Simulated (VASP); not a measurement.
Crystal: Nb.

```xyz
1
Lattice="-1.6640 1.6640 1.6640 1.6640 -1.6640 1.6640 1.6640 1.6640 -1.6640" Properties=species:S:1:pos:R:3 pbc="T T T"
Nb    0.0000    0.0000    0.0000
```

```yaml
Program: VASP 6.6.1
Task: relaxation of volume and atoms at fixed shape
Functional: PBE
Potentials_or_basis: VASP PAW PBE potentials, release 64 (Nb_sv)
Cutoff: 500 eV
k_mesh: 9 × 9 × 9
Occupations: gaussian, width 0.02 eV
Spin: no spin polarisation
```

At the start: pressure -3.2 GPa; volume 18.43 Å³/atom.

**Question.** How do energy, volume and symmetry change on relaxing?

**Answer.** Over 3 steps the energy falls by 3.8 meV/atom and the volume is 18.06 Å³/atom (-2.0 %); space group Im-3m (No. 229, to 0.1 Å) before and after.

The path:
```tsv
step	energy change (eV)	largest force (eV/Å)	pressure (GPa)	volume (Å³)
1	0.0000	0.0000	-3.25	18.43
2	0.0071	0.0000	6.02	17.45
3	-0.0038	0.0000	0.02	18.06
```

Final structure:
```
CELL_PARAMETERS angstrom
-1.65269 1.65269 1.65269
1.65269 -1.65269 1.65269
1.65269 1.65269 -1.65269
ATOMIC_POSITIONS crystal
Nb 0.00000 0.00000 0.00000
```

Cost: the PBE cell relaxation behind this needed 16 s on one MPI rank of AMD EPYC 7R13 (Zen 3). Command: `mpirun -np 1 vasp_std > vasp.out`. The host was shared, so the time is rough.
